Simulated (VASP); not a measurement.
# CoBi (F-43m) in VASP: a series of runs

The runs below take CoBi through single point, with r2SCAN.

All numbers are computed with VASP 6.6.1; they aren't measurements. Logs are shortened: lines on timing, memory, paths and dates and some standing lists are left out, and cuts for length are marked.

## Step 1: The cell of the first run

Symmetry: F-43m, No. 216, cubic system. The conventional cell has a = 5.873 Å, b = 5.873 Å, c = 5.873 Å, α = 90.00°, β = 90.00°, γ = 90.00°. Co (site symmetry -43m) has 4 Bi at 2.54 Å within 3.4 Å. Bi (site symmetry -43m) has 4 Co at 2.54 Å within 3.4 Å.

## Step 2: Single point, r2SCAN

POSCAR

```
CoBi
1.0
    0.0000000000      2.9362538660      2.9362538660
    2.9362538660      0.0000000000      2.9362538660
    2.9362538660      2.9362538660      0.0000000000
Co Bi
1 1
Direct
    0.0000000000      0.0000000000      0.0000000000
    0.2500000000      0.2500000000      0.2500000000
```

INCAR.step1

```
ALGO     = Normal         # electronic algorithm
EDIFF    = 1E-4           # SCF threshold, eV
ENCUT    = 520            # plane-wave cutoff, eV
GGA      = PE             # functional
ISMEAR   = 0              # smearing method
LASPH    = T              # aspherical terms in the spheres
LCHARG   = F              # write CHGCAR
LREAL    = F              # projectors in reciprocal space
LWAVE    = T              # write WAVECAR
NBANDS   = 19             # bands
NELM     = 80             # most SCF steps
PREC     = Accurate       # precision mode
SIGMA    = 0.1            # smearing width, eV
```

INCAR.step2

```
ALGO     = Normal         # electronic algorithm
EDIFF    = 1E-6           # SCF threshold, eV
ENCUT    = 520            # plane-wave cutoff, eV
ISIF     = 2              # what is computed and relaxed
ISMEAR   = 0              # smearing method
ISTART   = 1            
LASPH    = T              # aspherical terms in the spheres
LCHARG   = T              # write CHGCAR
LELF     = T              # ELF
LMIXTAU  = T            
LREAL    = F              # projectors in reciprocal space
LVHAR    = T            
LWAVE    = F              # write WAVECAR
METAGGA  = R2SCAN         # meta-GGA
NBANDS   = 19             # bands
NELM     = 80             # most SCF steps
PREC     = Accurate       # precision mode
SIGMA    = 0.1            # smearing width, eV
```

KPOINTS

```
k-points
0
Gamma
  12 12 12
```

Potentials or basis: VASP PAW PBE potentials, release 64 (Co, Bi_d).

Command:

```bash
$ cat potpaw_PBE.64/Co/POTCAR potpaw_PBE.64/Bi_d/POTCAR > POTCAR
$ cp INCAR.step1 INCAR
$ mpirun -np 1 vasp_std > vasp.out
$ cp INCAR.step2 INCAR
$ mpirun -np 1 vasp_std > vasp.out
```

OUTCAR:

```text
EDIFF = 1E-6
   ENCUT = 520
   ISIF = 2
   ISMEAR = 0
   ISTART = 1
   LASPH = T
   LREAL = F
   METAGGA = R2SCAN
   NELM = 80
   PREC = Accurate

 ion  position               nearest neighbor table
   1  0.000  0.000  0.000-   2 2.54   2 2.54   2 2.54   2 2.54
   2  0.250  0.250  0.250-   1 2.54   1 2.54   1 2.54   1 2.54

  LATTYP: Found a face centered cubic cell.
 ALAT       =     5.8725077320

  Lattice vectors:

 A1 = (   0.0000000000,   2.9362538660,   2.9362538660)
 A2 = (   2.9362538660,   0.0000000000,   2.9362538660)
 A3 = (   2.9362538660,   2.9362538660,   0.0000000000)

Analysis of symmetry for initial positions (statically):
=====================================================================
 Subroutine PRICEL returns:
 Original cell was already a primitive cell.

 Routine SETGRP: Setting up the symmetry group for a
 face centered cubic supercell.

 Subroutine GETGRP returns: Found 24 space group operations
 (whereof 24 operations were pure point group operations)
 out of a pool of 48 trial point group operations.

The static configuration has the point symmetry T_d .

Analysis of symmetry for dynamics (positions and initial velocities):
=====================================================================
 Subroutine PRICEL returns:
 Original cell was already a primitive cell.

 Routine SETGRP: Setting up the symmetry group for a
 face centered cubic supercell.

 Subroutine GETGRP returns: Found 24 space group operations
 (whereof 24 operations were pure point group operations)
 out of a pool of 48 trial point group operations.

The dynamic configuration has the point symmetry T_d .

 Subroutine INISYM returns: Found 24 space group operations
 (whereof 24 operations are pure point group operations),
 and found     1 'primitive' translations

----------------------------------------------------------------------------------------

                                     Primitive cell

  volume of cell :      50.6303

  direct lattice vectors                    reciprocal lattice vectors
     0.000000000  2.936253866  2.936253866    -0.170285004  0.170285004  0.170285004
     2.936253866  0.000000000  2.936253866     0.170285004 -0.170285004  0.170285004
     2.936253866  2.936253866  0.000000000     0.170285004  0.170285004 -0.170285004
[... 78 lines left out ...]
   ISPIN  =      1    spin polarized calculation?
   LNONCOLLINEAR =      F non collinear calculations
   LSORBIT =      F    spin-orbit coupling
   LASPH  =      T    aspherical Exc in radial PAW
   ENCUT  =  520.0 eV  38.22 Ry    6.18 a.u.   7.72  7.72  7.72*2*pi/ulx,y,z
   NELM   =     80;   NELMIN=  2; NELMDL=  0     # of ELM steps
   EDIFF  = 0.1E-05   stopping-criterion for ELM
   LREAL  =      F    real-space projection
   EDIFFG = 0.1E-04   stopping-criterion for IOM
   NSW    =      0    number of steps for IOM
   IBRION =     -1    ionic relax: 0-MD 1-quasi-New 2-CG
   NFREE  =      0    steps in history (QN), initial steepest desc. (CG)
   ISIF   =      2    stress and relaxation
   ISYM   =      2    0-nonsym 1-usesym 2-fastsym
   POTIM  = 0.5000    time-step for ionic-motion
   TEBEG  =    0.0;   TEEND  =   0.0 temperature during run
   PSTRESS=    0.0 pullay stress
   NELECT =      24.0000    total number of electrons
   NUPDOWN=      -1.0000    fix difference up-down
   EMIN   =  10.00;   EMAX   =-10.00  energy-range for DOS
   EFERMI =   0.00;   METHOD = LEGACY
   ISMEAR =     0;   SIGMA  =   0.10  broadening in eV -4-tet -1-fermi 0-gaus
   EFERMI_NEDOS =   21; number of points for ismear=-14 and -15
   IALGO  =     38    algorithm
   IMIX   =      4    mixing-type and parameters
     AMIX     =   0.40;   BMIX     =  1.00
     AMIX_MAG =   1.60;   BMIX_MAG =  1.00
  volume/ion in A,a.u.               =      25.32       170.84
  Fermi-wavevector in a.u.,A,eV,Ry     =   1.276463  2.412166 22.168767  1.629358
  Thomas-Fermi vector in A             =   2.409118
   LORBIT       =      0    0 simple, 1 ext, 2 COOP (PROOUT), +10 PAW based schemes
   METAGGA = R2SCAN    functional components
   LHFCALC =     F    Hartree Fock is set to
   AEXX    =    0.0000 exact exchange contribution
   IVDW    =     0    specifies the selected vdW correction
   LEPSILON=     F    determine dielectric tensor
   LRPA    =     F    only Hartree local field effects (RPA)
 non-spin polarized calculation
 Gauss-broadening in eV      SIGMA  =   0.10
  energy-cutoff  :      520.00
  volume of cell :       50.63
 maximum number of plane-waves:      1381
   NGX = 15   NGY = 15   NGZ = 15

 number of electron      23.9999992 magnetization

 Free energy of the ion-electron system (eV)
  ---------------------------------------------------
  ext. energy  EPLUGINS =         0.00000000
  ---------------------------------------------------
  free energy    TOTEN  =       -69.95942534 eV

  energy without entropy =      -69.94846084  energy(sigma->0) =      -69.95394309

 E-fermi :   5.7354     XC(G=0): -10.6151

 val. band max:        5.7352879283   @ k =  -0.4167   0.3333   0.0833
 cond. band min:       5.7451066918   @ k =   0.5000   0.5000   0.0000
 fundamental gap:      0.0098187635
 Fermi energy:         5.7354165858

 k-point     1 :       0.0000    0.0000    0.0000
  band No.  band energies     occupation
      1     -17.2736      2.00000
      2     -17.2736      2.00000
      3     -17.2736      2.00000
      4     -17.2117      2.00000
      5     -17.2117      2.00000
      6      -6.5780      2.00000
[... 505 lines left out ...]
      6      -5.2271      2.00000
[... 11 lines left out ...]
     18      16.5275      0.00000
     19      17.6165      0.00000

 [... further k-points ...]

------------------------ aborting loop because EDIFF is reached ----------------------------------------

  FORCE on cell =-STRESS in cart. coord.  units (eV):
  Direction    XX          YY          ZZ          XY          YZ          ZX
  --------------------------------------------------------------------------------------
  -------------------------------------------------------------------------------------
  Total       -0.6419450     -0.6419450     -0.6419450     -0.0000000      0.0000000     -0.0000000
  in kB      -20.3141006    -20.3141006    -20.3141006     -0.0000000      0.0000000     -0.0000000
  external PRESSURE =     -20.3141006 kB  Pullay stress =       0.0000000 kB

 VOLUME and BASIS-vectors are now :
 -----------------------------------------------------------------------------
  energy-cutoff  :      520.00
  volume of cell :       50.63
      direct lattice vectors                 reciprocal lattice vectors
     0.000000000  2.936253866  2.936253866    -0.170285004  0.170285004  0.170285004
     2.936253866  0.000000000  2.936253866     0.170285004 -0.170285004  0.170285004
     2.936253866  2.936253866  0.000000000     0.170285004  0.170285004 -0.170285004

 POSITION                                       TOTAL-FORCE (eV/Angst)
 -----------------------------------------------------------------------------------
      0.00000      0.00000      0.00000        -0.000000     -0.000000     -0.000000
      1.46813      1.46813      1.46813         0.000000      0.000000      0.000000
 -----------------------------------------------------------------------------------
    total drift:                               -0.000009     -0.000009     -0.000008

  FREE ENERGIE OF THE ION-ELECTRON SYSTEM (eV)
  ---------------------------------------------------
  free  energy   TOTEN  =       -69.9594253421 eV

  energy  without entropy=      -69.9484608359  energy(sigma->0) =      -69.95394309
```

OSZICAR.step1:

```text
N       E                     dE             d eps       ncg     rms          rms(c)
DAV:   1     0.203792838798E+03    0.20379E+03   -0.12078E+04  2736   0.151E+03
DAV:   2     0.520511526648E+01   -0.19859E+03   -0.19346E+03  2736   0.362E+02
DAV:   3    -0.942508135347E+01   -0.14630E+02   -0.14530E+02  3085   0.113E+02
DAV:   4    -0.987661112731E+01   -0.45153E+00   -0.45130E+00  3279   0.205E+01
DAV:   5    -0.989799081476E+01   -0.21380E-01   -0.21379E-01  3881   0.396E+00    0.685E+00
DAV:   6    -0.123432603504E+02   -0.24453E+01   -0.27018E+01  3017   0.435E+01    0.146E+01
DAV:   7    -0.947884538452E+01    0.28644E+01   -0.11173E+01  2973   0.357E+01    0.121E+00
DAV:   8    -0.948026965417E+01   -0.14243E-02   -0.21580E-01  3085   0.329E+00    0.786E-01
DAV:   9    -0.947607626750E+01    0.41934E-02   -0.36409E-02  3380   0.199E+00    0.143E-01
DAV:  10    -0.947604519679E+01    0.31071E-04   -0.35103E-03  3772   0.618E-01    0.633E-02
DAV:  11    -0.947603972967E+01    0.54671E-05   -0.41187E-04  2457   0.206E-01
   1 F= -.94760397E+01 E0= -.94703911E+01  d E =-.112973E-01
```

It took 2.6 min on 1 thread of Intel Xeon Platinum 8488C (Sapphire Rapids), shared host; peak memory 0.23 GiB.

What came out:

```yaml
Free_energy: -69.9594 eV
Pressure: -2.0 GPa
Band_gap_on_the_k_mesh: zero (bands 12 and 13 overlap by 4.35 eV)
```

Caveat: the PAW data sets were made with another functional, which shifts forces and pressure a little; spin-orbit coupling is left out, which moves the levels of the heavy elements; the run has no spin polarisation. Spin polarisation is off, so any magnetic state and its effect on volume and gap are missing.

## Step 3: Single point, r2SCAN, collinear spin, ferromagnetic start

POSCAR is that of step 2.

INCAR.step1

```
ALGO = Normal
EDIFF = 1E-4
ENCUT = 520
GGA = PE
ISMEAR = 0
ISPIN = 2
LASPH = True
LCHARG = False
LMAXMIX = 4
LREAL = False
LWAVE = True
MAGMOM = 3.5 0
NBANDS = 23
NELM = 150
PREC = Accurate
SIGMA = 0.1
```

INCAR.step2

```
ALGO = Normal
EDIFF = 1E-6
ENCUT = 520
ISIF = 2
ISMEAR = 0
ISPIN = 2
ISTART = 1
LASPH = True
LCHARG = False
LMAXMIX = 4
LMIXTAU = True
LORBIT = 11
LREAL = False
LWAVE = False
MAGMOM = 3.5 0
METAGGA = R2SCAN
NBANDS = 23
NELM = 150
PREC = Accurate
SIGMA = 0.1
```

KPOINTS is that of step 2.

Potentials or basis: VASP PAW PBE potentials, release 64 (Co, Bi_d).

Command:

```bash
$ cat potpaw_PBE.64/Co/POTCAR potpaw_PBE.64/Bi_d/POTCAR > POTCAR
$ cp INCAR.step1 INCAR
$ mpirun -np 1 vasp_std > vasp.out
$ cp INCAR.step2 INCAR
$ mpirun -np 1 vasp_std > vasp.out
```

OUTCAR:

```text
EDIFF = 1E-6
   ENCUT = 520
   ISIF = 2
   ISMEAR = 0
   ISPIN = 2
   ISTART = 1
   LASPH = True
   LORBIT = 11
   LREAL = False
   METAGGA = R2SCAN
   NELM = 150
   PREC = Accurate

 ion  position               nearest neighbor table
   1  0.000  0.000  0.000-   2 2.54   2 2.54   2 2.54   2 2.54
   2  0.250  0.250  0.250-   1 2.54   1 2.54   1 2.54   1 2.54

  LATTYP: Found a face centered cubic cell.
 ALAT       =     5.8725077320

  Lattice vectors:

 A1 = (   0.0000000000,   2.9362538660,   2.9362538660)
 A2 = (   2.9362538660,   0.0000000000,   2.9362538660)
 A3 = (   2.9362538660,   2.9362538660,   0.0000000000)

Analysis of symmetry for initial positions (statically):
=====================================================================
 Subroutine PRICEL returns:
 Original cell was already a primitive cell.

 Routine SETGRP: Setting up the symmetry group for a
 face centered cubic supercell.

 Subroutine GETGRP returns: Found 24 space group operations
[... 824 lines left out ...]
      5     -17.2117      1.00000
      6      -6.5780      1.00000
[... 613 lines left out ...]
     22      23.0669      0.00000
     23      23.6661      0.00000

 [... further k-points ...]

------------------------ aborting loop because EDIFF is reached ----------------------------------------

  FORCE on cell =-STRESS in cart. coord.  units (eV):
  Direction    XX          YY          ZZ          XY          YZ          ZX
  --------------------------------------------------------------------------------------
  -------------------------------------------------------------------------------------
  Total       -0.6484930     -0.6484930     -0.6484930      0.0000000      0.0000000      0.0000000
  in kB      -20.5213089    -20.5213089    -20.5213089      0.0000000      0.0000000      0.0000000
  external PRESSURE =     -20.5213089 kB  Pullay stress =       0.0000000 kB

 VOLUME and BASIS-vectors are now :
 -----------------------------------------------------------------------------
  energy-cutoff  :      520.00
  volume of cell :       50.63
      direct lattice vectors                 reciprocal lattice vectors
     0.000000000  2.936253866  2.936253866    -0.170285004  0.170285004  0.170285004
     2.936253866  0.000000000  2.936253866     0.170285004 -0.170285004  0.170285004
     2.936253866  2.936253866  0.000000000     0.170285004  0.170285004 -0.170285004

 POSITION                                       TOTAL-FORCE (eV/Angst)
 -----------------------------------------------------------------------------------
      0.00000      0.00000      0.00000         0.000000      0.000000      0.000000
      1.46813      1.46813      1.46813        -0.000000     -0.000000     -0.000000
 -----------------------------------------------------------------------------------
    total drift:                               -0.000009     -0.000009     -0.000008

  FREE ENERGIE OF THE ION-ELECTRON SYSTEM (eV)
  ---------------------------------------------------
  free  energy   TOTEN  =       -69.9594256184 eV

  energy  without entropy=      -69.9484608874  energy(sigma->0) =      -69.95394325

 total charge

# of ion       s       p       d       tot
------------------------------------------
    1        0.450   0.300   7.479   8.229
    2        1.420   1.565   9.937  12.922
--------------------------------------------------
tot          1.870   1.865  17.416  21.151

 magnetization (x)

# of ion       s       p       d       tot
------------------------------------------
    1       -0.000   0.000  -0.000  -0.000
    2        0.000   0.000   0.000   0.000
--------------------------------------------------
tot          0.000   0.000  -0.000  -0.000
```

OUTCAR.step1:

```text
EDIFF = 1E-4
   ENCUT = 520
   GGA = PE
   ISMEAR = 0
   ISPIN = 2
[... 1489 lines left out ...]
 -----------------------------------------------------------------------------------
      0.00000      0.00000      0.00000         0.000000      0.000000      0.000000
      1.46813      1.46813      1.46813        -0.000000     -0.000000     -0.000000
 -----------------------------------------------------------------------------------
    total drift:                                0.000001      0.000001      0.000001

  FREE ENERGIE OF THE ION-ELECTRON SYSTEM (eV)
  ---------------------------------------------------
  free  energy   TOTEN  =        -9.4759613458 eV

  energy  without entropy=       -9.4648221519  energy(sigma->0) =       -9.47039175
```

OSZICAR.step1:

```text
N       E                     dE             d eps       ncg     rms          rms(c)
DAV:   1     0.213553087794E+03    0.21355E+03   -0.11327E+04  6655   0.122E+03
DAV:   2     0.807253670149E+01   -0.20548E+03   -0.19743E+03  6757   0.332E+02
DAV:   3    -0.925639541429E+01   -0.17329E+02   -0.17192E+02  7835   0.102E+02
DAV:   4    -0.978675858218E+01   -0.53036E+00   -0.53005E+00  8081   0.185E+01
DAV:   5    -0.981507161138E+01   -0.28313E-01   -0.28312E-01 10199   0.390E+00    0.103E+01
DAV:   6    -0.159292207977E+02   -0.61141E+01   -0.40138E+01  8189   0.577E+01    0.272E+01
DAV:   7    -0.943389370825E+01    0.64953E+01   -0.12409E+01  7681   0.396E+01    0.507E+00
DAV:   8    -0.942641552809E+01    0.74782E-02   -0.10362E+00  9198   0.760E+00    0.202E+00
DAV:   9    -0.945854886088E+01   -0.32133E-01   -0.17409E-01  9736   0.296E+00    0.724E-01
DAV:  10    -0.946836741711E+01   -0.98186E-02   -0.48500E-02  9909   0.134E+00    0.609E-01
DAV:  11    -0.947055146099E+01   -0.21840E-02   -0.11026E-02 10445   0.588E-01    0.367E-01
DAV:  12    -0.947359269731E+01   -0.30412E-02   -0.11672E-02  8818   0.656E-01    0.265E-01
DAV:  13    -0.947516886690E+01   -0.15762E-02   -0.11275E-02  9850   0.611E-01    0.953E-02
DAV:  14    -0.947564145142E+01   -0.47258E-03   -0.33250E-03 10313   0.304E-01    0.115E-01
DAV:  15    -0.947586898418E+01   -0.22753E-03   -0.18286E-03  6387   0.245E-01    0.696E-02
DAV:  16    -0.947596134577E+01   -0.92362E-04   -0.57077E-04  4251   0.131E-01
   1 F= -.94759613E+01 E0= -.94703917E+01  d E =-.111392E-01  mag=     0.0027
```

Run time: 8.5 min. Hardware: 1 thread of Intel Xeon Platinum 8488C (Sapphire Rapids), shared host; peak memory 0.3 GiB.

Results:

- Free energy: -69.9594 eV
- Pressure: -2.1 GPa
- Band gap on the k mesh: zero (filled and empty bands overlap)
- Net moment: 0.00 μB per cell
- Valence electrons inside the program's atomic spheres: Co 8.23; Bi 12.92

Caveat: the PAW data sets were made with another functional, which shifts forces and pressure a little; spin-orbit coupling is left out, which moves the levels of the heavy elements.
